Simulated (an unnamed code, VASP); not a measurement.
## I in VASP and in the unnamed code

Contents of INCAR:

```
SYSTEM = I
  AGGAC = 1.0
  AGGAX = 1.0
  ALDAC = 0.0
  ALDAX = 1.0
  ALGO = Normal
  EDIFF = 1E-7
  ENCUT = 520
  GGA = B5
  ISIF = 2
  ISMEAR = -1
  LASPH = .TRUE.
  LCHARG = .FALSE.
  LREAL = .FALSE.
  LWAVE = .FALSE.
  NBANDS = 22
  NELM = 100
  PREC = Accurate
  SIGMA = 0.05
```

The input KPOINTS:

```
k-points
0
G
  7 7 3
  0 0 0
```

POSCAR

```
I
1.0
    3.6106380569     -2.3789455559      0.0000000000
    3.6106380569      2.3789455559      0.0000000000
    0.0000000000      0.0000000000      9.7277102343
I
4
Direct
    0.6493000000      0.3507000000      0.3844000000
    0.1493000000      0.8507000000      0.1156000000
    0.3507000000      0.6493000000      0.6156000000
    0.8507000000      0.1493000000      0.8844000000
```

The input input.yaml:

```yaml
crystal:
  lattice:
    - [3.6106380569, -2.3789455559, 0.0]
    - [3.6106380569, 2.3789455559, 0.0]
    - [0.0, 0.0, 9.7277102343]
  atoms:
    - { symbol: I, position: [0.6493, 0.3507, 0.3844] }
    - { symbol: I, position: [0.1493, 0.8507, 0.1156] }
    - { symbol: I, position: [0.3507, 0.6493, 0.6156] }
    - { symbol: I, position: [0.8507, 0.1493, 0.8844] }
hamiltonian:
  xc: blyp
  pseudopotentials: { kind: paw }
kpoints:
  mp_grid: { grid: [7, 7, 3] }
scf:
  occupations: { method: fermi_dirac, width: 0.05 }
output:
  forces: true
  stress: true
  eigenvalues: true
  write_density: true
  write_potential: true
  elf: true
  volumetric_format: npy
```

Alike in both runs: task single point; functional BLYP; k mesh 7 × 7 × 3; occupations fermi-dirac, width 0.05 eV; no spin polarisation.

```csv
,VASP,unnamed code
version,VASP 6.6.1,unnamed code
potentials or method,"VASP PAW PBE potentials, release 64 (I)",unnamed-code PAW
plane-wave cutoff (eV),520,420
valence electrons in the cell,28,68
```

```csv
,VASP,unnamed code,unnamed code less VASP
gap on the k mesh at the Fermi level (eV),1.37,1.37,-0.003
least direct gap on the mesh (eV),1.46,1.46,-0.003
pressure (GPa),4.6,4.6,-0.07
"traceless stress, the component that is largest in VASP (GPa)",2.22,2.16,-0.065
rms of the force components (eV/Å),0.755,0.742,-0.0127
```

VASP's potentials were made for PBE, not for BLYP. Atom by atom the forces differ by 0.013 eV/Å (rms over components). The functional is the same, so the differences come from potentials, cutoffs and numerics. VASP's potentials hold 28 valence electrons a cell and the unnamed code's 68, so a difference there can come from the potentials and not from the codes.

Neither program's run includes spin-orbit coupling. Noted on the unnamed code's run: odd divisions of the mesh miss points on the zone boundary, where band edges often lie, so the gap on the mesh can be too wide.

Cost of the runs:

|  | VASP | unnamed code |
| --- | --- | --- |
| wall time | not given | 9.1 s |
| run on | 1 core | 2 threads |
| processor | Intel Xeon 6975P-C (Granite Rapids) | Arm Neoverse V1 |
| launch command | `mpirun -np 1 vasp_std > vasp.out` | `dft run input.yaml --threads 2 --pin off --max-ram 5120MiB --backend cpu --events-out ev --progress --plain --runs-dir out` |

Each time is that of a single run on a host shared with other jobs, which can slow it. A time includes anything else that the run computed. The unnamed code was a development build. These times show the scale of the cost.
